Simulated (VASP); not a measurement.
**CaH3: single point with PBE**

Crystal: CaH3.

```xyz
8
Lattice="5.7030 0.0000 0.0000 -2.8515 4.9390 0.0000 0.0000 0.0000 2.9679" Properties=species:S:1:pos:R:3 pbc="T T T"
Ca    2.8515    1.6463    1.5650
Ca    0.0000    3.2926    1.5650
H     1.9109    0.0000    3.0489
H     3.7921    0.0000    3.0489
H    -0.9555    1.6549    3.0489
H     0.9555    1.6549    3.0489
H    -1.8961    3.2841    3.0489
H     1.8961    3.2841    3.0489
```

```
Program             : VASP 6.6.1
Task                : single point
Functional          : PBE
Potentials or basis : VASP PAW PBE potentials, release 64 (Ca_sv, H)
Cutoff              : 500 eV
k mesh              : 6 × 6 × 4
Occupations         : gaussian, width 0.1 eV
Spin                : no spin polarisation
```

- Pressure: -0.2 GPa
- Largest force: 0.008 eV/Å
- Band gap on the k mesh: zero (band 13 reaches 2.41 eV, above the bottom of band 14 at 0.76 eV)

Forces on the atoms (eV/Å):
```
Ca   0.000  0.000  0.000
Ca   0.000  0.000  0.000
H   -0.008  0.000  0.000
H    0.008  0.000  0.000
H    0.004 -0.007  0.000
H   -0.004 -0.007  0.000
H   -0.004  0.007  0.000
H    0.004  0.007  0.000
```

Stress tensor (GPa, compression positive):
```
-0.32  0.00  0.00
 0.00 -0.32  0.00
 0.00  0.00  0.15
```

Levels at points of the mesh, in eV from the Fermi level:
```csv
k point,band 9,band 10,band 11,band 12,band 13,band 14,band 15,band 16,band 17,band 18
"(0.00, 0.00, 0.00)",-7.71,-3.47,-3.47,-3.35,-3.35,0.80,1.28,3.21,4.08,4.08
"(0.50, 0.00, 0.00)",-6.52,-5.92,-4.24,-3.15,-1.30,-0.03,1.60,1.67,4.61,4.77
"(0.00, 0.00, 0.50)",-5.45,-3.83,-3.83,-2.32,-2.32,0.35,3.26,3.26,3.42,3.42
"(0.50, 0.00, 0.50)",-5.23,-4.79,-4.59,-0.72,0.54,1.18,1.55,2.35,2.74,2.92
```

Wall time 19 s on 1 thread of Intel(R) Xeon(R) 6975P-C (Granite Rapids), on a shared host, peak memory 0.2 GiB.

Caveat: the k points lie up to 0.53 Å⁻¹ apart.
